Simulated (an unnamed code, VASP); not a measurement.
## One calculation of LiCl, two programs

```xyz
2
Lattice="0.0000 2.2782 2.2782 2.2782 0.0000 2.2782 2.2782 2.2782 0.0000" Properties=species:S:1:pos:R:3 pbc="T T T"
Li    0.0000    0.0000    0.0000
Cl    2.2782    2.2782    2.2782
```

Alike in both runs: task relaxation of cell and atoms; functional PBE; k mesh 14 × 14 × 14; occupations fermi-dirac, width 0.05 eV; no spin polarisation.

|  | VASP | unnamed code |
| --- | --- | --- |
| version | VASP 6.6.1 | unnamed code |
| potentials or method | VASP PAW PBE potentials, release 64 (Li_sv, Cl) | PAW with the unnamed code's default frozen-core files, scalar-relativistic |
| plane-wave cutoff (eV) | 600 | 420 |
| valence electrons in the cell | 10 | 10 |

```tsv
	VASP	unnamed code	unnamed code less VASP
gap on the k mesh at the Fermi level, each at its own relaxed structure (eV)	6.33	6.26	-0.070
relaxed volume (Å³/atom)	16.96	17.07	+0.107
relaxed length of the cell vector where the two differ most in proportion (Å)	3.634	3.641	+0.0076
```

Noted on VASP's run: the cutoff is under 1.25 times that of the potentials, so the pressure is a little rough; the volume moved by over 15 %.

Time and hardware:

|  | VASP | unnamed code |
| --- | --- | --- |
| wall time | not given | 14 s |
| run on | 1 core | 1 thread |
| processor | Intel Xeon 8259CL | AMD EPYC 7R43 (Zen 3) |
| launch command | `mpirun -np 1 vasp_std > vasp.out` | `dft run input.yaml --threads 1 --pin off --max-ram 2048MiB --backend cpu --events-out ev --progress --plain --runs-dir out` |

Each run was timed once on a host shared with other jobs, which can slow it. The unnamed code's time covers its whole relaxation, of 8 steps. The unnamed code was a development build. These times show the scale of the cost.
